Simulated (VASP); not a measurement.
# Pb (P4/mmm) in VASP: single point with PBEsol+D3(BJ)

Aim: the single point of Pb with PBEsol+D3(BJ).

All numbers are computed with VASP 6.6.1; they aren't measurements. Logs are shortened: lines on timing, memory, paths and dates and some standing lists are left out, and cuts for length are marked.

## (1) The cell of the first run

It takes space group P4/mmm (No. 123, tetragonal). The conventional cell has a = 3.187 Å, b = 3.187 Å, c = 13.498 Å, α = 90.00°, β = 90.00°, γ = 90.00°. Pb (site symmetry 4/mmm) has 4 Pb at 3.19 Å within 4.2 Å.

## (2) Single point, PBEsol+D3(BJ)

File INCAR:

```
PREC = Accurate ; ENCUT = 500
EDIFF = 1E-6 ; ISMEAR = -1
SIGMA = 0.05 ; LREAL = F
LASPH = T ; NELM = 120
ALGO = Normal ; ISIF = 2
LWAVE = F ; LCHARG = T
GGA = PS ; IVDW = 12
LELF = T ; LVHAR = T
NBANDS = 13 ; GGA_COMPAT = F
```

File KPOINTS:

```
regular mesh
0
Gamma
  7 7 2
```

File POSCAR:

```
Pb
1.0
    3.1866360000      0.0000000000      0.0000000000
    0.0000000000      3.1866360000      0.0000000000
    0.0000000000      0.0000000000     13.4984900000
Pb
1
Direct
    0.5000000000      0.5000000000      0.0000000000
```

Potentials or basis: VASP PAW PBE potentials, release 64 (Pb_d).

The run is started by

```sh
cat potpaw_PBE.64/Pb_d/POTCAR > POTCAR
mpirun -np 1 vasp_std > vasp.out
```

OUTCAR:

```text
PREC = Accurate
   ENCUT = 500
   EDIFF = 1E-6
   ISMEAR = -1
   LREAL = F
   LASPH = T
   NELM = 120
   ISIF = 2
   GGA = PS
   IVDW = 12
 IVDW          = 12

 ion  position               nearest neighbor table
   1  0.500  0.500  0.000-

  LATTYP: Found a simple tetragonal cell.
 ALAT       =     3.1866360000
 C/A-ratio  =     4.2359685888

  Lattice vectors:

 A1 = (   3.1866360000,   0.0000000000,   0.0000000000)
 A2 = (   0.0000000000,   3.1866360000,   0.0000000000)
 A3 = (   0.0000000000,   0.0000000000,  13.4984900000)

Analysis of symmetry for initial positions (statically):
=====================================================================
 Subroutine PRICEL returns:
 Original cell was already a primitive cell.

 Routine SETGRP: Setting up the symmetry group for a
 simple tetragonal supercell.

 Subroutine GETGRP returns: Found 16 space group operations
 (whereof 16 operations were pure point group operations)
 out of a pool of 16 trial point group operations.

The static configuration has the point symmetry D_4h.

Analysis of symmetry for dynamics (positions and initial velocities):
=====================================================================
 Subroutine PRICEL returns:
 Original cell was already a primitive cell.

 Routine SETGRP: Setting up the symmetry group for a
 simple tetragonal supercell.

 Subroutine GETGRP returns: Found 16 space group operations
 (whereof 16 operations were pure point group operations)
 out of a pool of 16 trial point group operations.

The dynamic configuration has the point symmetry D_4h.

 Subroutine INISYM returns: Found 16 space group operations
 (whereof 16 operations are pure point group operations),
 and found     1 'primitive' translations

----------------------------------------------------------------------------------------

                                     Primitive cell

  volume of cell :     137.0724

  direct lattice vectors                    reciprocal lattice vectors
     3.186636000  0.000000000  0.000000000     0.313810551  0.000000000  0.000000000
     0.000000000  3.186636000  0.000000000     0.000000000  0.313810551  0.000000000
     0.000000000  0.000000000 13.498490000     0.000000000  0.000000000  0.074082360

  length of vectors
     3.186636000  3.186636000 13.498490000     0.313810551  0.313810551  0.074082360

  position of ions in fractional coordinates (direct lattice)
     0.500000000  0.500000000  0.000000000

  ion indices of the primitive-cell ions
   primitive index   ion index
                 1           1

----------------------------------------------------------------------------------------

 KPOINTS: regular mesh

Automatic generation of k-mesh.
 Grid dimensions read from file:
 generate k-points for:    7    7    2

 Generating k-lattice:

  Cartesian coordinates                     Fractional coordinates (reciprocal lattice)
     0.044830079  0.000000000  0.000000000     0.142857143  0.000000000  0.000000000
     0.000000000  0.044830079  0.000000000     0.000000000  0.142857143  0.000000000
     0.000000000  0.000000000  0.037041180     0.000000000  0.000000000  0.500000000

  Length of vectors
     0.044830079  0.044830079  0.037041180

  Shift w.r.t. Gamma in fractional coordinates (k-lattice)
     0.000000000  0.000000000  0.000000000

 Subroutine IBZKPT returns following result:
 ===========================================

 Found     20 irreducible k-points:

 Following reciprocal coordinates:
            Coordinates               Weight
  0.000000  0.000000  0.000000      1.000000
  0.142857  0.000000  0.000000      4.000000
  0.285714  0.000000  0.000000      4.000000
  0.428571  0.000000  0.000000      4.000000
  0.142857  0.142857  0.000000      4.000000
  0.285714  0.142857  0.000000      8.000000
[... 12 lines left out ...]
  0.428571  0.285714  0.500000      8.000000
  0.428571  0.428571  0.500000      4.000000
   k-points           NKPTS =     20   k-points in BZ     NKDIM =     20   number of bands    NBANDS=     13
   number of dos      NEDOS =    301   number of ions     NIONS =      1
   total plane-waves  NPLWV =  56448
   dimension x,y,z NGX =    24 NGY =   24 NGZ =   98
   dimension x,y,z NGXF=    48 NGYF=   48 NGZF=  196
   ions per type =               1
   NGX,Y,Z   is equivalent  to a cutoff of  12.52, 12.52, 12.07 a.u.
   NGXF,Y,Z  is equivalent  to a cutoff of  25.04, 25.04, 24.14 a.u.
 SYSTEM =  unknown system
   PREC   = accura    normal or accurate (medium, high low for compatibility)
   ISTART =      0    job   : 0-new  1-cont  2-samecut
   ICHARG =      2    charge: 1-file 2-atom 10-const
   ISPIN  =      1    spin polarized calculation?
   LNONCOLLINEAR =      F non collinear calculations
   LSORBIT =      F    spin-orbit coupling
   LASPH  =      T    aspherical Exc in radial PAW
   ENCUT  =  500.0 eV  36.75 Ry    6.06 a.u.   5.81  5.81 24.61*2*pi/ulx,y,z
   NELM   =    120;   NELMIN=  2; NELMDL= -5     # of ELM steps
   EDIFF  = 0.1E-05   stopping-criterion for ELM
   LREAL  =      F    real-space projection
   EDIFFG = 0.1E-04   stopping-criterion for IOM
   NSW    =      0    number of steps for IOM
   IBRION =     -1    ionic relax: 0-MD 1-quasi-New 2-CG
   NFREE  =      0    steps in history (QN), initial steepest desc. (CG)
   ISIF   =      2    stress and relaxation
   ISYM   =      2    0-nonsym 1-usesym 2-fastsym
   POTIM  = 0.5000    time-step for ionic-motion
   TEBEG  =    0.0;   TEEND  =   0.0 temperature during run
   PSTRESS=    0.0 pullay stress
   NELECT =      14.0000    total number of electrons
   NUPDOWN=      -1.0000    fix difference up-down
   EMIN   =  10.00;   EMAX   =-10.00  energy-range for DOS
   EFERMI =   0.00;   METHOD = LEGACY
   ISMEAR =    -1;   SIGMA  =   0.05  broadening in eV -4-tet -1-fermi 0-gaus
   EFERMI_NEDOS =   21; number of points for ismear=-14 and -15
   IALGO  =     38    algorithm
   IMIX   =      4    mixing-type and parameters
     AMIX     =   0.40;   BMIX     =  1.00
     AMIX_MAG =   1.60;   BMIX_MAG =  1.00
  volume/ion in A,a.u.               =     137.07       925.01
  Fermi-wavevector in a.u.,A,eV,Ry     =   0.765246  1.446104  7.967582  0.585601
  Thomas-Fermi vector in A             =   1.865324
   LORBIT       =      0    0 simple, 1 ext, 2 COOP (PROOUT), +10 PAW based schemes
   GGA     = PS    functional components
   LHFCALC =     F    Hartree Fock is set to
   AEXX    =    0.0000 exact exchange contribution
   IVDW    =    12    specifies the selected vdW correction
   LEPSILON=     F    determine dielectric tensor
   LRPA    =     F    only Hartree local field effects (RPA)
 non-spin polarized calculation
  energy-cutoff  :      500.00
  volume of cell :      137.07
 maximum number of plane-waves:      3506
 NGX is ok and might be reduce to    24

 number of electron      14.0000001 magnetization

 Free energy of the ion-electron system (eV)
  ---------------------------------------------------
  ext. energy  EPLUGINS =         0.00000000
  ---------------------------------------------------
  free energy    TOTEN  =        -3.18400283 eV

  energy without entropy =       -3.16796880  energy(sigma->0) =       -3.17598581

 E-fermi :  -1.7673     XC(G=0):  -3.3918

 val. band max:       -1.7920480736   @ k =   0.2857   0.1429   0.0000
 cond. band min:      -1.5039612874   @ k =   0.2857   0.1429   0.5000
 fundamental gap:      0.2880867862
 Fermi energy:        -1.7672742067

 k-point     1 :       0.0000    0.0000    0.0000
  band No.  band energies     occupation
      1     -19.0448      2.00000
      2     -18.8410      2.00000
      3     -18.5373      2.00000
      4     -18.5373      2.00000
      5     -18.4091      2.00000
      6     -12.0542      2.00000
      7      -3.3342      2.00000
      8       1.3793      0.00000
      9       2.7539      0.00000
     10       3.1337      0.00000
     11       4.4933      0.00000
     12       4.4933      0.00000
     13       6.3421      0.00000

 k-point     2 :       0.1429    0.0000    0.0000
  band No.  band energies     occupation
      1     -18.9860      2.00000
      2     -18.7942      2.00000
      3     -18.5773      2.00000
      4     -18.5340      2.00000
      5     -18.4420      2.00000
      6     -11.7652      2.00000
      7      -3.0111      2.00000
      8       1.5073      0.00000
      9       1.9134      0.00000
     10       3.0508      0.00000
     11       3.4491      0.00000
     12       4.8586      0.00000
     13       6.6039      0.00000

 k-point     3 :       0.2857    0.0000    0.0000
  band No.  band energies     occupation
      1     -18.9217      2.00000
      2     -18.6657      2.00000
      3     -18.6228      2.00000
      4     -18.5265      2.00000
      5     -18.5147      2.00000
      6     -10.9117      2.00000
      7      -2.1159      1.99813
      8      -1.8215      1.49492
      9       2.5838      0.00000
     10       3.8579      0.00000
     11       4.3325      0.00000
     12       5.7490      0.00000
     13       5.8275      0.00000
[... 241 lines left out ...]
 k-point    19 :       0.4286    0.2857    0.5000
  band No.  band energies     occupation
      1     -18.7199      2.00000
      2     -18.7177      2.00000
      3     -18.6422      2.00000
      4     -18.6077      2.00000
      5     -18.3801      2.00000
      6      -8.6658      2.00000
      7      -3.2684      2.00000
      8       0.2200      0.00000
      9       0.4064      0.00000
     10       4.3824      0.00000
     11       5.1289      0.00000
     12       5.6866      0.00000
     13       6.2306      0.00000

 k-point    20 :       0.4286    0.4286    0.5000
  band No.  band energies     occupation
      1     -18.7988      2.00000
      2     -18.7088      2.00000
      3     -18.7074      2.00000
      4     -18.5300      2.00000
      5     -18.2502      2.00000
      6      -7.5277      2.00000
      7      -2.4053      1.99999
      8      -2.2526      1.99988
      9       1.2962      0.00000
     10       3.5156      0.00000
     11       5.4117      0.00000
     12       6.3780      0.00000
     13       6.8574      0.00000

------------------------ aborting loop because EDIFF is reached ----------------------------------------

 Edisp (eV)   -0.14047

 E8    (eV) :    -0.1047

  FORCE on cell =-STRESS in cart. coord.  units (eV):
  Direction    XX          YY          ZZ          XY          YZ          ZX
  --------------------------------------------------------------------------------------
  -------------------------------------------------------------------------------------
  Total      -1.02496    -1.02496    -0.02478     0.00000     0.00000    -0.00000
  in kB     -11.98027   -11.98027    -0.28969     0.00000     0.00000    -0.00000
  external pressure =       -8.08 kB  Pullay stress =        0.00 kB

 VOLUME and BASIS-vectors are now :
 -----------------------------------------------------------------------------
  energy-cutoff  :      500.00
  volume of cell :      137.07
      direct lattice vectors                 reciprocal lattice vectors
     3.186636000  0.000000000  0.000000000     0.313810551  0.000000000  0.000000000
     0.000000000  3.186636000  0.000000000     0.000000000  0.313810551  0.000000000
     0.000000000  0.000000000 13.498490000     0.000000000  0.000000000  0.074082360

 POSITION                                       TOTAL-FORCE (eV/Angst)
 -----------------------------------------------------------------------------------
      1.59332      1.59332      0.00000         0.000000      0.000000      0.000000
 -----------------------------------------------------------------------------------
    total drift:                                0.000000     -0.000000     -0.000000

  FREE ENERGIE OF THE ION-ELECTRON SYSTEM (eV)
  ---------------------------------------------------
  free  energy   TOTEN  =        -3.3244700020 eV

  energy  without entropy=       -3.3084359692  energy(sigma->0) =       -3.31645299
```

Run time: 40 s. Hardware: 1 thread of Intel Xeon 8481C, shared host; peak memory 0.24 GiB.

What came out:

| Item | Value |
| --- | --- |
| Free energy | -3.3245 eV |
| Pressure | -0.8 GPa |
| Band gap on the k mesh | zero (bands 7 and 8 overlap by 1.36 eV) |
| Dispersion energy per atom | -0.140 eV |

Caveat: the PAW data sets were made with another functional, which shifts forces and pressure a little; spin-orbit coupling is left out, which moves the levels of the heavy elements.

The gap in the log of VASP goes by the Fermi energy; the results here count the filled bands.